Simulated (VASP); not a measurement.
Here is a VASP 6.6.1 calculation.

Contents of INCAR:

```
PREC = Accurate
ENCUT = 520
EDIFF = 1E-6
ISMEAR = 0
SIGMA = 0.05
LREAL = Auto
LASPH = T
NELM = 150
ALGO = Normal
ISIF = 2
LWAVE = F
LCHARG = F
ISPIN = 2
MAGMOM = 2.74 2.74 2.74 2.74 2.74 2.74 2.74 2.74 2.74 0.35 0.35 0.35 0.35 0.35 0.35 0.35 0.35 0.35
LORBIT = 11
LMAXMIX = 4
GGA = PE
NBANDS = 86
KPAR = 4
```

The input KPOINTS:

```
regular mesh
0
Gamma
  1 1 13
```

File POSCAR:

```
CoO
1.0
   13.2000000000      0.0000000000      0.0000000000
    0.0000000000     13.5000000000      0.0000000000
    0.0000000000      0.0000000000      3.6487534918
Co O
9 9
Direct
    0.5000000000      0.5000000000      0.0000000000
    0.5000000000      0.3263601665      0.5000000000
    0.5000000000      0.6736398335      0.5000000000
    0.3297116211      0.5000000000      0.5000000000
    0.6702883789      0.5000000000      0.5000000000
    0.3685817856      0.3656410974      0.0000000000
    0.3685817856      0.6343589026      0.0000000000
    0.6314182144      0.3656410974      0.0000000000
    0.6314182144      0.6343589026      0.0000000000
    0.2835764703      0.5000000000      0.0000000000
    0.7164235297      0.5000000000      0.0000000000
    0.3528722564      0.3379243011      0.5000000000
    0.3528722564      0.6620756989      0.5000000000
    0.6471277436      0.3379243011      0.5000000000
    0.6471277436      0.6620756989      0.5000000000
    0.5000000000      0.5000000000      0.5000000000
    0.5000000000      0.2847772167      0.0000000000
    0.5000000000      0.7152227833      0.0000000000
```

Potentials or basis: VASP PAW PBE potentials, release 64 (Co, O).

Command:

```console
$ cat potpaw_PBE.64/Co/POTCAR potpaw_PBE.64/O/POTCAR > POTCAR
$ mpirun -np 4 vasp_std > vasp.out
```

Task: What does it give for the largest force?

Result: 0.034 eV/Å.

Task: Estimate the net moment.

Result: 20.08 μB per cell.

Forces in eV/Å, atoms in the order of the input:
```
Co   0.000  0.000  0.000
Co   0.000 -0.007  0.000
Co   0.000  0.007  0.000
Co  -0.012  0.000  0.000
Co   0.012  0.000  0.000
Co  -0.025 -0.016  0.000
Co  -0.025  0.016  0.000
Co   0.025 -0.016  0.000
Co   0.025  0.016  0.000
O    0.034  0.000  0.000
O   -0.034  0.000  0.000
O   -0.009  0.012  0.000
O   -0.009 -0.012  0.000
O    0.009  0.012  0.000
O    0.009 -0.012  0.000
O    0.000  0.000  0.000
O    0.000  0.015  0.000
O    0.000 -0.015  0.000
```

Run time: the PBE single point behind this (18 atoms in its input) took 27 min of wall time on 4 MPI ranks of AMD EPYC 9755. The host was shared, so the time is rough.
